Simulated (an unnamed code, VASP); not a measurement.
**Cs2H4Cl in VASP and in the unnamed code**

```
Cs Cl H
1.0
     0.00000    4.65246    0.00000
     4.65246    0.00000    0.00000
     2.32623    2.32623   -7.67135
Cs Cl H
2 1 4
Direct
  0.35000 0.35000 0.30000
  0.65000 0.65000 0.70000
  0.00000 0.00000 0.00000
  0.15000 0.15000 0.70000
  0.85000 0.85000 0.30000
  0.00000 0.50000 0.00000
  0.50000 0.00000 0.00000
```

Alike in both runs: task single point; functional r2SCAN; k mesh 8 × 8 × 8; no spin polarisation.

```csv
,VASP,unnamed code
version,VASP 6.6.1,unnamed code
potentials or method,"VASP PAW PBE potentials, release 64 (Cs_sv, Cl, H), cutoff 550 eV",PAW plane waves
occupations,"fermi-dirac, width 0.1 eV",fermi-dirac
valence electrons in the cell,29,29
```

The unnamed code gave:

| Quantity | Value |
| --- | --- |
| pressure (GPa) | -1.9 |
| traceless stress, the component that is largest in VASP (GPa) | 2.56 |
| rms of the force components (eV/Å) | 0.193 |

Task: Which values does VASP return?

Result: Pressure (GPa): -1.9; traceless stress, the component that is largest in VASP (GPa): 2.57; rms of the force components (eV/Å): 0.193.

VASP's potentials were made for PBE, not for r2SCAN. Atom by atom the forces differ by 0.000 eV/Å (rms over components).

Neither program's run includes spin-orbit coupling.
